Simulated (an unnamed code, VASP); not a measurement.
**Two plane-wave programs on In2Sb**

The input INCAR:

```
  PREC = Accurate
  ENCUT = 520
  EDIFF = 1E-7
  ISMEAR = 0
  SIGMA = 0.1
  LREAL = F
  LASPH = T
  NELM = 60
  ALGO = Fast
  ISIF = 2
  LWAVE = F
  LCHARG = F
  GGA = PS
  NBANDS = 40
```

KPOINTS

```
Automatic mesh
0
Gamma
  4 4 2
```

POSCAR

```
In2Sb
1.0
    5.3792242886      0.0665854592     -0.0890955803
   -2.6319474451      4.5246579374      0.0332282559
   -0.1113309177     -0.0163326838      6.7676131150
In Sb
4 2
Direct
    0.6481520094      0.3217328887      0.2592603316
    0.3408916731      0.6889768391      0.7489397892
    0.0039596329     -0.0172127848      0.5043807197
   -0.0001598438      0.0125958985     -0.0128683433
    0.6709838461      0.3524006150      0.7490176419
    0.3359372039      0.6577829251      0.2627146775
```

Input for the unnamed code:

```yaml
crystal:
  lattice:
    - [5.3792242886, 0.0665854592, -0.0890955803]
    - [-2.6319474451, 4.5246579374, 0.0332282559]
    - [-0.1113309177, -0.0163326838, 6.767613115]
  atoms:
    - { symbol: In, position: [0.6481520094, 0.3217328887, 0.2592603316] }
    - { symbol: In, position: [0.3408916731, 0.6889768391, 0.7489397892] }
    - { symbol: In, position: [0.0039596329, -0.0172127848, 0.5043807197] }
    - { symbol: In, position: [-0.0001598438, 0.0125958985, -0.0128683433] }
    - { symbol: Sb, position: [0.6709838461, 0.352400615, 0.7490176419] }
    - { symbol: Sb, position: [0.3359372039, 0.6577829251, 0.2627146775] }
basis:
  ecutwfc: 420
kpoints:
  mp_grid: { grid: [4, 4, 2] }
hamiltonian:
  xc: pbesol
scf:
  occupations: { method: gaussian, width: 0.1 }
output:
  forces: true
  stress: true
  eigenvalues: true
```

Change from the starting cell: kmesh displaced: [4, 4, 2] Gamma-centred.

Alike in both runs: task single point; functional PBEsol; k mesh 4 × 4 × 2; occupations gaussian, width 0.1 eV; no spin polarisation.

|  | VASP | unnamed code |
| --- | --- | --- |
| version | VASP 6.6.1 | unnamed code |
| potentials or method | VASP PAW PBE potentials, release 64 (In_d, Sb), cutoff 520 eV | scalar-relativistic, plane waves, PAW |
| valence electrons in the cell | 62 | 82 |

VASP gave:

- gap on the k mesh at the Fermi level (eV): none
- pressure (GPa): -1.3
- traceless stress, the component that is largest in VASP (GPa): -1.91
- rms of the force components (eV/Å): 0.130

Problem. Which values does the unnamed code return?

Solution. gap on the k mesh at the Fermi level (eV): none; pressure (GPa): -1.3; traceless stress, the component that is largest in VASP (GPa): -1.90; rms of the force components (eV/Å): 0.129.

VASP's potentials were made for PBE, not for PBEsol. Atom by atom the forces differ by 0.001 eV/Å (rms over components). A gap of «none» marks a metal or a gap that the smearing closes. With one functional, cell and mesh, what is left measures potentials, basis and numerics. VASP's potentials hold 62 valence electrons a cell and the unnamed code's 82, so a difference there can come from the potentials and not from the codes.

The k mesh is coarse, so the values compare programs but aren't converged. Neither program's run includes spin-orbit coupling.

Time and hardware:

|  | unnamed code | VASP |
| --- | --- | --- |
| wall time | 5.7 s | not given |
| run on | 1 thread | 1 core |
| processor | virtual AMD Turin (Zen 5) | Intel Xeon 8259CL |
| launch command | `dft run input.yaml --threads 1 --pin off --max-ram 2560MiB --backend cpu --events-out ev --progress --plain --runs-dir out` | `mpirun -np 1 vasp_std > vasp.out` |

Each time is that of a single run on a shared host, so it is rough. A time includes anything else that the run computed. The unnamed code was a development build.
